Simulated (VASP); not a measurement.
# HC24 (a cell with a defect) in VASP: notebook

HC24 (a cell with a defect) is run at these levels: PBEsol, HSE06; tasks: single point.

Program: VASP 6.6.1. These are calculated values, not measurements. Logs are shortened: lines on timing, memory, paths and dates and some standing lists are left out, and cuts for length are marked.

**1. The cell of the first run**

The cell holds a defect, 25 atoms: a = 5.026 Å, b = 5.026 Å, c = 7.539 Å, α = 60.00°, β = 60.00°, γ = 60.00°.

**2. Single point, PBEsol**

Contents of INCAR:

```
SYSTEM = HC24
ALGO     = Normal         ! electronic algorithm
EDIFF    = 1E-6           ! SCF threshold, eV
ENCUT    = 520            ! plane-wave cutoff, eV
GGA      = PS             ! functional
GGA_COMPAT= .FALSE.      
ISIF     = 2              ! what is computed and relaxed
ISMEAR   = -1             ! smearing method
ISYM     = 0            
LASPH    = .TRUE.         ! aspherical terms in the spheres
LCHARG   = .FALSE.        ! write CHGCAR
LREAL    = .FALSE.        ! projectors in reciprocal space
LWAVE    = .FALSE.        ! write WAVECAR
NBANDS   = 66             ! bands
NELECT   = 98.0         
NELM     = 120            ! most SCF steps
PREC     = Accurate       ! precision mode
SIGMA    = 0.05           ! smearing width, eV
```

Contents of KPOINTS:

```
Automatic mesh
0
Gamma
  1 1 1
  0.25 0.25 0.25
```

Contents of POSCAR:

```
HC24
1.0
    0.0000000000      3.5538030000      3.5538030000
    3.5538030000      0.0000000000      3.5538030000
    5.3307040000      5.3307040000      0.0000000000
C H
24 1
Direct
    0.0037750000      0.9994910000      0.0013670000
    0.0103360000      0.9792900000      0.6738130000
    0.5018690000      0.5014020000      0.3339270000
    0.1290120000      0.1258340000      0.0859260000
    0.1361300000      0.1142930000      0.7544590000
    0.6244380000      0.6289030000      0.4189940000
    0.0059850000      0.9973020000      0.3339170000
    0.5040810000      0.4991660000      0.0013750000
    0.4838330000      0.5057950000      0.6737620000
    0.1333380000      0.1200020000      0.4190340000
    0.6303760000      0.6244580000      0.0859280000
    0.6188400000      0.6315630000      0.7544570000
    0.0051110000      0.5005450000      0.0002530000
    0.5034190000      0.9989020000      0.3336990000
    0.9734330000      0.4688290000      0.6490850000
    0.1269630000      0.6225290000      0.0880450000
    0.6296250000      0.1251810000      0.4191670000
    0.1327270000      0.6281990000      0.7620990000
    0.5034220000      0.9989070000      0.0007170000
    0.0067890000      0.5023120000      0.3266100000
    0.5042160000      0.9996220000      0.6696030000
    0.6307250000      0.1262810000      0.0843090000
    0.1341590000      0.6296640000      0.4094630000
    0.6290510000      0.1244850000      0.7529140000
    0.8837860000      0.3793230000      0.5939890000
```

Potentials or basis: VASP PAW PBE potentials, release 64 (C, H).

Run with:

```bash
> cat potpaw_PBE.64/C/POTCAR potpaw_PBE.64/H/POTCAR > POTCAR
> mpirun -np 1 vasp_std > vasp.out
```

OUTCAR:

```text
SYSTEM = HC24
   EDIFF = 1E-6
   ENCUT = 520
   GGA = PS
   ISIF = 2
   ISMEAR = -1
   ISYM = 0
   LASPH = .TRUE.
   LREAL = .FALSE.
   NELECT = 98.0
   NELM = 120
   PREC = Accurate

 ion  position               nearest neighbor table
   1  0.004  0.999  0.001-   5 1.52  22 1.53  16 1.55   4 1.55
   2  0.010  0.979  0.674-  18 1.44  24 1.57   5 1.57  10 1.57
   3  0.502  0.501  0.334-  23 1.51  11 1.53  17 1.54   6 1.55
   4  0.129  0.126  0.086-   7 1.53  19 1.54  13 1.54   1 1.55
   5  0.136  0.114  0.754-  15 1.50  21 1.51   1 1.52   2 1.57
   6  0.624  0.629  0.419-  14 1.52   3 1.55   9 1.57  20 1.57
   7  0.006  0.997  0.334-  23 1.51   4 1.53  17 1.54  10 1.55
   8  0.504  0.499  0.001-  12 1.52  22 1.53  16 1.55  11 1.55
   9  0.484  0.506  0.674-  18 1.44  24 1.57  12 1.57   6 1.57
  10  0.133  0.120  0.419-  14 1.52   7 1.55   2 1.57  20 1.57
  11  0.630  0.624  0.086-   3 1.53  19 1.54  13 1.54   8 1.55
  12  0.619  0.632  0.754-  15 1.50  21 1.51   8 1.52   9 1.57
  13  0.005  0.501  0.000-  18 1.47   4 1.54  11 1.54  16 1.54
  14  0.503  0.999  0.334-   6 1.52  10 1.52  22 1.54  17 1.56
  15  0.973  0.469  0.649-  25 1.07   5 1.50  12 1.50  23 1.52  18 2.00
  16  0.127  0.623  0.088-  20 1.47  13 1.54   1 1.55   8 1.55
  17  0.630  0.125  0.419-  21 1.54   3 1.54   7 1.54  14 1.56
  18  0.133  0.628  0.762-   2 1.44   9 1.44  13 1.47  15 2.00
  19  0.503  0.999  0.001-  24 1.53   4 1.54  11 1.54  22 1.56
  20  0.007  0.502  0.327-  16 1.47  23 1.56  10 1.57   6 1.57
  21  0.504  1.000  0.670-  12 1.51   5 1.51  24 1.54  17 1.54
  22  0.631  0.126  0.084-   8 1.53   1 1.53  14 1.54  19 1.56
  23  0.134  0.630  0.409-   7 1.51   3 1.51  15 1.52  20 1.56
  24  0.629  0.124  0.753-  19 1.53  21 1.54   2 1.57   9 1.57
  25  0.884  0.379  0.594-  15 1.07

IMPORTANT INFORMATION: All symmetrisations will be switched off!
NOSYMM: (Re-)initialisation of all symmetry stuff for point group C_1.

----------------------------------------------------------------------------------------

                                     Primitive cell

  volume of cell :     134.6484

  direct lattice vectors                    reciprocal lattice vectors
     0.000000000  3.553803000  3.553803000    -0.140694349  0.140694349  0.140694349
     3.553803000  0.000000000  3.553803000     0.140694349 -0.140694349  0.140694349
     5.330704000  5.330704000  0.000000000     0.093796242  0.093796242 -0.093796242

  length of vectors
     5.025836401  5.025836401  7.538753894     0.243689761  0.243689761  0.162459856

  position of ions in fractional coordinates (direct lattice)
     0.003775000  0.999491000  0.001367000
     0.010336000  0.979290000  0.673813000
     0.501869000  0.501402000  0.333927000
     0.129012000  0.125834000  0.085926000
     0.136130000  0.114293000  0.754459000
     0.624438000  0.628903000  0.418994000
[... 17 lines left out ...]
     0.629051000  0.124485000  0.752914000
     0.883786000  0.379323000  0.593989000

  ion indices of the primitive-cell ions
   primitive index   ion index
                 1           1
                 2           2
                 3           3
                 4           4
                 5           5
                 6           6
[... 17 lines left out ...]
                24          24
                25          25

----------------------------------------------------------------------------------------

 KPOINTS: Automatic mesh

Automatic generation of k-mesh.
 Grid dimensions read from file:
 generate k-points for:    1    1    1

 Generating k-lattice:

  Cartesian coordinates                     Fractional coordinates (reciprocal lattice)
    -0.140694349  0.140694349  0.140694349     1.000000000  0.000000000  0.000000000
     0.140694349 -0.140694349  0.140694349     0.000000000  1.000000000  0.000000000
     0.093796242  0.093796242 -0.093796242     0.000000000  0.000000000  1.000000000

  Length of vectors
     0.243689761  0.243689761  0.162459856

  Shift w.r.t. Gamma in fractional coordinates (k-lattice)
     0.250000000  0.250000000  0.250000000

 Subroutine IBZKPT returns following result:
 ===========================================

 Found      1 irreducible k-points:

 Following reciprocal coordinates:
            Coordinates               Weight
  0.250000  0.250000  0.250000      2.000000
   k-points           NKPTS =      1   k-points in BZ     NKDIM =      1   number of bands    NBANDS=     66
   number of dos      NEDOS =    301   number of ions     NIONS =     25
   total plane-waves  NPLWV =  89600
   dimension x,y,z NGX =    40 NGY =   40 NGZ =   56
   dimension x,y,z NGXF=    80 NGYF=   80 NGZF=  112
   ions per type =              24   1
   NGX,Y,Z   is equivalent  to a cutoff of  13.23, 13.23, 12.35 a.u.
   NGXF,Y,Z  is equivalent  to a cutoff of  26.46, 26.46, 24.70 a.u.
 SYSTEM =  HC24
   PREC   = accura    normal or accurate (medium, high low for compatibility)
   ISTART =      0    job   : 0-new  1-cont  2-samecut
   ICHARG =      2    charge: 1-file 2-atom 10-const
   ISPIN  =      1    spin polarized calculation?
   LNONCOLLINEAR =      F non collinear calculations
   LSORBIT =      F    spin-orbit coupling
   LASPH  =      T    aspherical Exc in radial PAW
   ENCUT  =  520.0 eV  38.22 Ry    6.18 a.u.   9.34  9.34 14.02*2*pi/ulx,y,z
   NELM   =    120;   NELMIN=  2; NELMDL= -5     # of ELM steps
   EDIFF  = 0.1E-05   stopping-criterion for ELM
   LREAL  =      F    real-space projection
   EDIFFG = 0.1E-04   stopping-criterion for IOM
   NSW    =      0    number of steps for IOM
   IBRION =     -1    ionic relax: 0-MD 1-quasi-New 2-CG
   NFREE  =      0    steps in history (QN), initial steepest desc. (CG)
   ISIF   =      2    stress and relaxation
   ISYM   =      0    0-nonsym 1-usesym 2-fastsym
   POTIM  = 0.5000    time-step for ionic-motion
   TEBEG  =    0.0;   TEEND  =   0.0 temperature during run
   PSTRESS=    0.0 pullay stress
   NELECT =      98.0000    total number of electrons
   NUPDOWN=      -1.0000    fix difference up-down
   EMIN   =  10.00;   EMAX   =-10.00  energy-range for DOS
   EFERMI =   0.00;   METHOD = LEGACY
   ISMEAR =    -1;   SIGMA  =   0.05  broadening in eV -4-tet -1-fermi 0-gaus
   EFERMI_NEDOS =   21; number of points for ismear=-14 and -15
   IALGO  =     38    algorithm
   IMIX   =      4    mixing-type and parameters
     AMIX     =   0.40;   BMIX     =  1.00
     AMIX_MAG =   1.60;   BMIX_MAG =  1.00
  volume/ion in A,a.u.               =       5.39        36.35
  Fermi-wavevector in a.u.,A,eV,Ry     =   1.472594  2.782800 29.504694  2.168534
  Thomas-Fermi vector in A             =   2.587590
   LORBIT       =      0    0 simple, 1 ext, 2 COOP (PROOUT), +10 PAW based schemes
   GGA     = PS    functional components
   LHFCALC =     F    Hartree Fock is set to
   AEXX    =    0.0000 exact exchange contribution
   IVDW    =     0    specifies the selected vdW correction
   LEPSILON=     F    determine dielectric tensor
   LRPA    =     F    only Hartree local field effects (RPA)
 non-spin polarized calculation
  energy-cutoff  :      520.00
  volume of cell :      134.65
 maximum number of plane-waves:      3640
 NGX is ok and might be reduce to    40

 number of electron      98.0000000 magnetization

 Free energy of the ion-electron system (eV)
  ---------------------------------------------------
  ext. energy  EPLUGINS =         0.00000000
  ---------------------------------------------------
  free energy    TOTEN  =      -210.29179430 eV

  energy without entropy =     -210.29179430  energy(sigma->0) =     -210.29179430

 E-fermi :  13.2852     XC(G=0): -13.5880

 val. band max:       12.0829281041   @ k =   0.2500   0.2500   0.2500
 cond. band min:      14.5944832488   @ k =   0.2500   0.2500   0.2500
 fundamental gap:      2.5115551448
 Fermi energy:        13.2852204218

 k-point     1 :       0.2500    0.2500    0.2500
  band No.  band energies     occupation
      1     -11.6015      2.00000
      2      -8.8614      2.00000
      3      -8.5139      2.00000
      4      -8.2527      2.00000
      5      -6.6476      2.00000
      6      -6.4599      2.00000
[... 53 lines left out ...]
     60      17.1780      0.00000
     61      17.4528      0.00000
 [bands above 61 left out]

------------------------ aborting loop because EDIFF is reached ----------------------------------------

  FORCE on cell =-STRESS in cart. coord.  units (eV):
  Direction    XX          YY          ZZ          XY          YZ          ZX
  --------------------------------------------------------------------------------------
  -------------------------------------------------------------------------------------
  Total       35.3354698     35.3228560     24.4419461    -14.3400755      7.2967978      7.3260580
  in kB      420.4556471    420.3055556    290.8339499   -170.6321079     86.8243686     87.1725348
  external PRESSURE =     377.1983842 kB  Pullay stress =       0.0000000 kB

 VOLUME and BASIS-vectors are now :
 -----------------------------------------------------------------------------
  energy-cutoff  :      520.00
  volume of cell :      134.65
      direct lattice vectors                 reciprocal lattice vectors
     0.000000000  3.553803000  3.553803000    -0.140694349  0.140694349  0.140694349
     3.553803000  0.000000000  3.553803000     0.140694349 -0.140694349  0.140694349
     5.330704000  5.330704000  0.000000000     0.093796242  0.093796242 -0.093796242

 POSITION                                       TOTAL-FORCE (eV/Angst)
 -----------------------------------------------------------------------------------
      3.55928      0.02070      3.56541         0.013344     -0.009976      0.004975
      7.07210      3.62863      3.51694        -0.000063     -0.008974      0.003043
      3.56195      3.56361      3.56543         0.003781      0.005955      0.006540
      0.90524      0.91653      0.90567        -0.010710     -0.003441      0.002464
      4.42797      4.50558      0.88995        -0.002163      0.000994     -0.014378
      4.46853      4.45266      4.45413        -0.007916      0.023551     -0.005389
[... 17 lines left out ...]
      4.45596      6.24909      2.67792        -0.003613     -0.007098      0.012113
      4.51442      6.30718      4.48884        -0.033669     -0.029605     -0.023247
 -----------------------------------------------------------------------------------
    total drift:                               -0.000042      0.000018      0.000305

  FREE ENERGIE OF THE ION-ELECTRON SYSTEM (eV)
  ---------------------------------------------------
  free  energy   TOTEN  =      -210.2917942973 eV

  energy  without entropy=     -210.2917942972  energy(sigma->0) =     -210.29179430
```

Wall time 40 s (1 thread of Intel Xeon 8481C, shared host); peak memory 0.26 GiB.

What came out:

| Property | Result |
| --- | --- |
| Free energy | -210.2918 eV |
| Largest force | 0.076 eV/Å |

Forces in eV/Å, atoms in the order of the input:
```
C    0.013 -0.010  0.005
C    0.000 -0.009  0.003
C    0.004  0.006  0.007
C   -0.011 -0.003  0.002
C   -0.002  0.001 -0.014
C   -0.008  0.024 -0.005
C    0.027 -0.008  0.005
C    0.010 -0.009  0.007
C    0.000  0.005  0.002
C    0.004 -0.003 -0.005
C   -0.004 -0.011  0.003
C   -0.004  0.001 -0.013
C    0.010  0.004 -0.013
C    0.018  0.005  0.013
C    0.059  0.046  0.016
C   -0.021  0.002  0.008
C   -0.013  0.009  0.001
C   -0.028 -0.024 -0.010
C    0.006  0.009 -0.005
C    0.007  0.004 -0.009
C    0.001 -0.005  0.018
C   -0.018  0.003 -0.002
C   -0.014 -0.003  0.000
C   -0.004 -0.007  0.012
H   -0.034 -0.030 -0.023
```

Levels at points of the mesh, in eV from the Fermi level:
| k point | band 46 | band 47 | band 48 | band 49 | band 50 | band 51 | band 52 | band 53 |
| --- | --- | --- | --- | --- | --- | --- | --- | --- |
| (0.25, 0.25, 0.25) | -4.70 | -4.51 | -4.07 | -1.20 | 1.31 | 2.44 | 2.60 | 2.87 |

Caveat: the k points lie up to 1.53 Å⁻¹ apart, too coarse for converged energies, forces and pressures; the cell carries a net charge on a neutralising background, which shifts energy and pressure; the cell is charged against a uniform background, so pressure and absolute levels hang on convention; the PAW data sets were made with another functional, which shifts forces and pressure a little.

**3. Single point, HSE06**

POSCAR is that of step 2.

Contents of INCAR.step1:

```
ALGO = Normal
EDIFF = 1E-5
ENCUT = 520
GGA = PE
GGA_COMPAT = False
ISIF = 2
ISMEAR = -1
ISYM = 0
LASPH = True
LCHARG = False
LREAL = False
LWAVE = True
NBANDS = 66
NELECT = 98.0
NELM = 120
PREC = Accurate
SIGMA = 0.05
```

Contents of INCAR.step2:

```
ALGO = Normal
EDIFF = 1E-6
ENCUT = 520
GGA = PE
GGA_COMPAT = False
HFSCREEN = 0.2079
ISIF = 2
ISMEAR = -1
ISTART = 1
ISYM = 0
LASPH = True
LCHARG = False
LHFCALC = True
LREAL = False
LWAVE = False
NBANDS = 66
NELECT = 98.0
NELM = 120
PREC = Accurate
PRECFOCK = Fast
SIGMA = 0.05
```

KPOINTS is that of step 2.

Potentials or basis: VASP PAW PBE potentials, release 64 (C, H).

Run with:

```bash
> cat potpaw_PBE.64/C/POTCAR potpaw_PBE.64/H/POTCAR > POTCAR
> cp INCAR.step1 INCAR
> mpirun -np 1 vasp_std > vasp.out
> cp INCAR.step2 INCAR
> mpirun -np 1 vasp_std > vasp.out
```

It took 3.1 min on 1 thread of Intel Xeon 8481C, shared host; peak memory 0.39 GiB.

The run converged. Its results:

- Free energy: -233.0409 eV
- Largest force: 1.068 eV/Å

Forces in eV/Å, atoms in the order of the input:
```
C    0.012  0.076 -0.008
C    0.115  0.186  0.058
C    0.003  0.065  0.037
C   -0.042 -0.053  0.042
C   -0.015 -0.108  0.004
C   -0.092  0.002  0.010
C    0.088 -0.010  0.035
C    0.097 -0.011 -0.006
C    0.196  0.121  0.057
C   -0.019 -0.086  0.010
C   -0.055 -0.042  0.043
C   -0.113 -0.012  0.005
C    0.093  0.087  0.040
C    0.062  0.047  0.010
C   -0.564 -0.578 -0.698
C   -0.058 -0.034 -0.030
C   -0.037 -0.013  0.007
C   -0.024 -0.019  0.102
C    0.049  0.052 -0.033
C    0.026  0.022  0.071
C    0.057  0.051 -0.064
C   -0.072 -0.049  0.003
C   -0.042 -0.031 -0.054
C   -0.026 -0.030 -0.037
H    0.363  0.367  0.396
```

Levels at points of the mesh, in eV from the Fermi level:
```tsv
k point	band 45	band 46	band 47	band 48	band 49	band 50	band 51	band 52	band 53	band 54
(0.25, 0.25, 0.25)	-6.45	-5.10	-5.01	-4.49	-1.29	2.51	3.75	3.82	4.08	4.25
```

Caveat: the k points lie up to 1.53 Å⁻¹ apart, too coarse for converged energies, forces and pressures; the cell carries a net charge on a neutralising background, which shifts energy and pressure; the cell is charged against a uniform background, so pressure and absolute levels hang on convention; the PAW data sets were made with another functional, which shifts forces and pressure a little.
